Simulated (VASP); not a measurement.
Here is a VASP 6.6.1 calculation.

Contents of POSCAR:

```
Sb2S3
1.0
   11.4742503611      0.0000000000      0.0000000000
    0.0000000000      3.8416509770      0.0000000000
    0.0000000000      0.0000000000     11.2061015322
Sb S
8 12
Direct
    0.8524507075      0.7500000000      0.4651344503
    0.1475492925      0.2500000000      0.5348655497
    0.6475492925      0.2500000000      0.9651344503
    0.3524507075      0.7500000000      0.0348655497
    0.9711746733      0.2500000000      0.1734027053
    0.0288253267      0.7500000000      0.8265972947
    0.5288253267      0.7500000000      0.6734027053
    0.4711746733      0.2500000000      0.3265972947
    0.8759922947      0.7500000000      0.0609187025
    0.1240077053      0.2500000000      0.9390812975
    0.6240077053      0.2500000000      0.5609187025
    0.3759922947      0.7500000000      0.4390812975
    0.0495693771      0.7500000000      0.3774422728
    0.9504306229      0.2500000000      0.6225577272
    0.4504306229      0.2500000000      0.8774422728
    0.5495693771      0.7500000000      0.1225577272
    0.2952777587      0.2500000000      0.1909133329
    0.7047222413      0.7500000000      0.8090866671
    0.2047222413      0.7500000000      0.6909133329
    0.7952777587      0.2500000000      0.3090866671
```

Contents of INCAR.step1:

```
SYSTEM = Sb2S3
ALGO = Normal ; EDIFF = 1E-5
ENCUT = 550 ; GGA = PE
GGA_COMPAT = .False. ; ISMEAR = 0
LASPH = .True. ; LCHARG = .False.
LREAL = .False. ; LWAVE = .True.
NBANDS = 72 ; NELM = 120
PREC = Accurate ; SIGMA = 0.01
```

INCAR.step2

```
SYSTEM = Sb2S3
ALGO = Normal ; EDIFF = 1E-6
ENCUT = 550 ; GGA_COMPAT = .False.
ISIF = 2 ; ISMEAR = 0
ISTART = 1 ; LASPH = .True.
LCHARG = .False. ; LMIXTAU = .True.
LREAL = .False. ; LWAVE = .False.
METAGGA = R2SCAN ; NBANDS = 72
NELM = 120 ; PREC = Accurate
SIGMA = 0.01
```

KPOINTS

```
k-points
0
Gamma
  2 6 2
  0 0 0
```

Potentials or basis: VASP PAW PBE potentials, release 64 (Sb, S).

Command:

```sh
$ cat potpaw_PBE.64/Sb/POTCAR potpaw_PBE.64/S/POTCAR > POTCAR
$ cp INCAR.step1 INCAR
$ mpirun -np 1 vasp_std > vasp.out
$ cp INCAR.step2 INCAR
$ mpirun -np 1 vasp_std > vasp.out
```

(1) Estimate the pressure.

(2) What does it give for the largest force?

Results:

(1) 0.8 GPa.

(2) 0.033 eV/Å.

Caveat: the PAW data sets were made with another functional, which shifts forces and pressure a little.

Run time: the r2SCAN single point behind this (20 atoms in its input) took 50 min of wall time on one MPI rank of virtual AMD Turin. The host was shared with other jobs, which can slow a run.
